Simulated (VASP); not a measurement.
**S: single point with LDA**

S:

```
S
1.0
     0.00000    2.82026    2.82026
     2.82026    0.00000    2.82026
     2.82026    2.82026    0.00000
S
2
Direct
  0.87500 0.87500 0.87500
  0.12500 0.12500 0.12500
```

This isn't the form of S at room conditions, which is orthorhombic, of S8 rings.

```
Program             : VASP 6.6.1
Task                : single point
Functional          : LDA
Potentials or basis : VASP PAW LDA potentials, release 64 (S)
Cutoff              : 500 eV
k mesh              : 13 × 13 × 13
Occupations         : tetrahedron
Spin                : no spin polarisation
```

```json
{
  "Pressure": "0.0 GPa",
  "Band gap on the k mesh": "zero (bands 6 and 7 overlap by 1.38 eV)"
}
```

Levels at points of the mesh, in eV from the Fermi level:
```
           k point  band 3  band 4  band 5  band 6  band 7  band 8  band 9  band 10
(0.00, 0.00, 0.00)   -4.11   -4.11   -4.11   -1.04   -1.04   -1.04    5.26     7.66
```

It took 30 s on 1 thread of Intel Xeon 8481C, on a shared host, peak memory 0.16 GiB.

Caveat: tetrahedron occupations give inexact forces and stress in metals.
